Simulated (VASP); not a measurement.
Write the native input for VASP 6.6.1 that does the following.

```yaml
Task: single point
Functional: PBE
Potentials_or_basis: VASP PAW PBE potentials, release 64 (Si, N)
Cutoff: 600 eV
k_mesh: 6 × 6 × 6
Occupations: gaussian, width 0.1 eV
Spin: collinear spin, ferromagnetic start
Starting_moments: "[0.0, 0.0, 0.0, 0.0, 1.0] μB"
Dipole_correction: no
Further_INCAR_settings: ALGO = Normal; EDIFF = 1e-06; NBANDS = 22
```

The structure of Si4N lies in POSCAR:

```
Si4N
1.0
   -2.0531494300      2.0531494300      5.1254185500
    2.0531494300     -2.0531494300      5.1254185500
    2.0531494300      2.0531494300     -5.1254185500
Si N
4 1
Direct
    0.7500000000      0.2500000000      0.5000000000
    0.2500000000      0.7500000000      0.5000000000
    0.3957200100      0.3957200100      0.0000000000
    0.6042799900      0.6042799900      0.0000000000
    0.0000000000      0.0000000000      0.0000000000
```

The cell was generated, and may not be a known phase.

One way to write it, as run:

INCAR

```
SYSTEM = Si4N
ALGO = Normal ; EDIFF = 1E-6
ENCUT = 600 ; GGA = PE
GGA_COMPAT = .FALSE. ; ISIF = 2
ISMEAR = 0 ; ISPIN = 2
LASPH = .TRUE. ; LCHARG = .FALSE.
LORBIT = 11 ; LREAL = .FALSE.
LWAVE = .FALSE. ; MAGMOM = 0 0 0 0 1
NBANDS = 22 ; NELM = 200
PREC = Accurate ; SIGMA = 0.1
```

KPOINTS

```
k-points
0
G
  6 6 6
  0 0 0
```

Potentials or basis: VASP PAW PBE potentials, release 64 (Si, N).

The run is started by

```bash
$ cat potpaw_PBE.64/Si/POTCAR potpaw_PBE.64/N/POTCAR > POTCAR
$ mpirun -np 1 vasp_std > vasp.out
```

It gave:

* Pressure: -5.9 GPa
* Largest force: 3.632 eV/Å
* Net moment: 1.51 μB per cell
* Site moments: Si +0.00, -0.01 (each value once); N +1.11 μB
* Valence electrons inside the program's atomic spheres: Si 1.54, 1.62 (each value once); N 3.33

Caveat: the stress differs along the axes, from -8 to -2 GPa; forces of over 1 eV/Å act on the atoms, so gaps and moduli don't describe the material at rest.

It took 4.2 min on 1 thread of Intel Xeon 8481C, on a shared host, peak memory 0.43 GiB.
